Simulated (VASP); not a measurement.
A run of VASP 6.6.1 is set up as follows.

The input INCAR:

```
SYSTEM = Ta2N
PREC     = Accurate       ! precision mode
ENCUT    = 520            ! plane-wave cutoff, eV
EDIFF    = 1E-6           ! SCF threshold, eV
ISMEAR   = 0              ! smearing method
SIGMA    = 0.15           ! smearing width, eV
LREAL    = .FALSE.        ! projectors in reciprocal space
LASPH    = .TRUE.         ! aspherical terms in the spheres
NELM     = 100            ! most SCF steps
ALGO     = Normal         ! electronic algorithm
ISIF     = 2              ! what is computed and relaxed
LWAVE    = .FALSE.        ! write WAVECAR
LCHARG   = .FALSE.        ! write CHGCAR
GGA      = PE             ! functional
NBANDS   = 50             ! bands
```

KPOINTS

```
regular mesh
0
G
  9 9 8
  0 0 0
```

Contents of POSCAR:

```
Ta2N
1.0
    5.3869773103      0.0000000000      0.0000000000
   -2.6934886551      4.6652592004      0.0000000000
    0.0000000000      0.0000000000      4.8224220882
Ta N
6 3
Direct
    0.6200274626      0.6200274626      0.7528547364
    0.0000000000      0.3799725374      0.7528547364
    0.3799725374      0.0000000000      0.7528547364
    0.3799725374      0.3799725374      0.2471452636
    0.0000000000      0.6200274626      0.2471452636
    0.6200274626      0.0000000000      0.2471452636
    0.6666666667      0.3333333333      0.5000000000
    0.3333333333      0.6666666667      0.5000000000
    0.0000000000      0.0000000000      0.0000000000
```

Potentials or basis: VASP PAW PBE potentials, release 64 (Ta_pv, N).

Run with:

```console
$ cat potpaw_PBE.64/Ta_pv/POTCAR potpaw_PBE.64/N/POTCAR > POTCAR
$ mpirun -np 1 vasp_std > vasp.out
```

What does it give for the largest force?

5.831 eV/Å.

Estimate the band gap on the k mesh.

zero (an odd number of electrons rules out a gap without spin polarisation).

What does it give for the pressure?

16.5 GPa.

Forces in eV/Å, atoms in the order of the input:
```
Ta   2.745  4.755  1.964
Ta   2.745 -4.755  1.964
Ta  -5.490  0.000  1.964
Ta  -2.745 -4.755 -1.964
Ta  -2.745  4.755 -1.964
Ta   5.490  0.000 -1.964
N    0.000  0.000  0.000
N    0.000  0.000  0.000
N    0.000  0.000  0.000
```

Caveat: the stress differs along the axes, from 13 to 23 GPa; spin-orbit coupling is left out, which moves the levels of the heavy elements; forces of over 1 eV/Å act on the atoms, so gaps and moduli don't describe the material at rest.

The PBE single point behind this (9 atoms in its input) took 12 min of wall time on one MPI rank of Intel Xeon 8259CL. The host was shared with other jobs.
